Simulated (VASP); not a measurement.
AlIn3N4:

```
Al In N
1.0
     3.42967    0.00000    0.00000
    -1.71483    2.97018    0.00000
     0.00000    0.00000   11.20864
Al In N
1 3 4
Direct
  0.33333 0.66667 0.00285
  0.33333 0.66667 0.49951
  0.66667 0.33333 0.23788
  0.66667 0.33333 0.76163
  0.33333 0.66667 0.16908
  0.33333 0.66667 0.69184
  0.66667 0.33333 0.43018
  0.66667 0.33333 0.95703
```

Base run:

```yaml
Program: VASP 6.6.1
Functional: PBE
Potentials_or_basis: VASP PAW PBE potentials, release 64 (Al, In_d, N)
Cutoff: 600 eV
k_mesh: 12 × 12 × 2
Occupations: fermi-dirac, width 0.02 eV
Spin: no spin polarisation
```

Its results: band gap on the k mesh 0.27 eV; pressure 4.1 GPa; largest force 0.143 eV/Å.

The run is repeated on the same cell with these changes: functional from PBE to r2SCAN; cutoff from 600 eV to 660 eV; occupations from fermi-dirac, width 0.02 eV to gaussian, width 0.01 eV. What comes out?

Band gap on the k mesh 0.61 eV; pressure 0.4 GPa; largest force 0.041 eV/Å.

Caveats: semilocal functionals underestimate gaps, and a narrow one can read as zero; spin-orbit coupling is left out, which moves the levels of the heavy elements; the cell stands under pressure (at least some runs); the PAW data sets were made with another functional, which shifts forces and pressure a little (at least some runs).

Wall time of the runs with 8 atoms in the input: PBE single point, 5.5 min; r2SCAN single point, 17 min. They ran on one MPI rank of virtual AMD Turin. Launch command: `mpirun -np 1 vasp_std > vasp.out`. Each time covers all that its run computed. The hosts were shared with other jobs, which can slow a run.
